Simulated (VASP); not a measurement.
Write the native input for VASP 6.6.1 that does the following.

| Quantity | Value |
| --- | --- |
| Task | single point |
| Functional | PBE |
| Potentials or basis | VASP PAW PBE potentials, release 64 (Ta_pv, Si) |
| Cutoff | 400 eV |
| k mesh | 10 × 10 × 1 |
| Occupations | gaussian, width 0.1 eV |
| Spin | no spin polarisation |
| Dipole correction | yes |
| Further INCAR settings | ALGO = Normal; EDIFF = 1e-06; NBANDS = 26; NELMDL = -8 |

The structure of Ta3Si lies in POSCAR:

```
Ta3Si
1.0
    2.8743098520      0.0000000000      0.0000000000
   -0.9581032840      2.7099253168      0.0000000000
    0.0000000000      0.0000000000     20.0266897253
Ta Si
3 1
Direct
    0.5000000000      0.5000000000      0.1997334584
    0.0000000000      0.0000000000      0.3127671381
    0.5000000000      0.5000000000      0.4257663070
    0.8333333333      0.8333333333      0.5403048339
```

The input as run:

INCAR

```
SYSTEM = Ta3Si
PREC = Accurate
ENCUT = 400
EDIFF = 1E-6
ISMEAR = 0
SIGMA = 0.1
LREAL = .FALSE.
LASPH = .TRUE.
NELM = 120
ALGO = Normal
ISIF = 2
LWAVE = .FALSE.
LCHARG = .FALSE.
LDIPOL = .TRUE.
IDIPOL = 3
DIPOL = 0.5 0.5 0.370
GGA = PE
NBANDS = 26
GGA_COMPAT = .FALSE.
NELMDL = -8
```

KPOINTS

```
Automatic mesh
0
G
  10 10 1
  0 0 0
```

Potentials or basis: VASP PAW PBE potentials, release 64 (Ta_pv, Si).

The run is started by

```sh
$ cat potpaw_PBE.64/Ta_pv/POTCAR potpaw_PBE.64/Si/POTCAR > POTCAR
$ mpirun -np 1 vasp_std > vasp.out
```

Results of the run:

* Largest force: 1.220 eV/Å
* Band gap on the k mesh: zero (an odd number of electrons rules out a gap without spin polarisation)

Caveat: spin-orbit coupling is left out, which moves the levels of the heavy elements.

It took 3.2 min on 1 thread of Intel(R) Xeon(R) Processor (Emerald Rapids), with other jobs on the host, peak memory 0.26 GiB.
